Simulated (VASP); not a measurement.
C: single point with PBE+D3(BJ)

C, a slab with vacuum:

```
C
1.0
     2.46570    0.00000    0.00000
    -1.23285    2.13536    0.00000
     0.00000    0.00000   17.50000
C
4
Direct
  0.33333 0.66667 0.25714
  0.66667 0.33333 0.25714
  0.33333 0.66667 0.44057
  0.00000 0.00000 0.44057
```

- Program: VASP 6.6.1
- Task: single point
- Functional: PBE
- Dispersion: D3(BJ)
- Potentials or basis: VASP PAW PBE potentials, release 64 (C)
- Cutoff: 520 eV
- k mesh: 15 × 15 × 1
- Occupations: tetrahedron
- Spin: no spin polarisation

The largest force is 0.057 eV/Å and the band gap on the k mesh is zero (filled and empty bands touch). The dispersion energy per atom is -0.124 eV.

Forces in eV/Å, atoms in the order of the input:
```
C    0.000  0.000 -0.026
C    0.000  0.000 -0.057
C    0.000  0.000  0.026
C    0.000  0.000  0.057
```

Levels at points of the mesh, in eV from the Fermi level:
| k point | band 5 | band 6 | band 7 | band 8 | band 9 | band 10 | band 11 | band 12 |
| --- | --- | --- | --- | --- | --- | --- | --- | --- |
| (0.00, 0.00, 0.00) | -3.02 | -3.02 | -3.01 | -3.01 | 3.47 | 3.90 | 4.83 | 6.53 |

Run time: 51 s on 1 thread of Intel Xeon 8481C, on a shared host, peak memory 0.21 GiB.

Caveat: tetrahedron occupations give inexact forces and stress in metals.
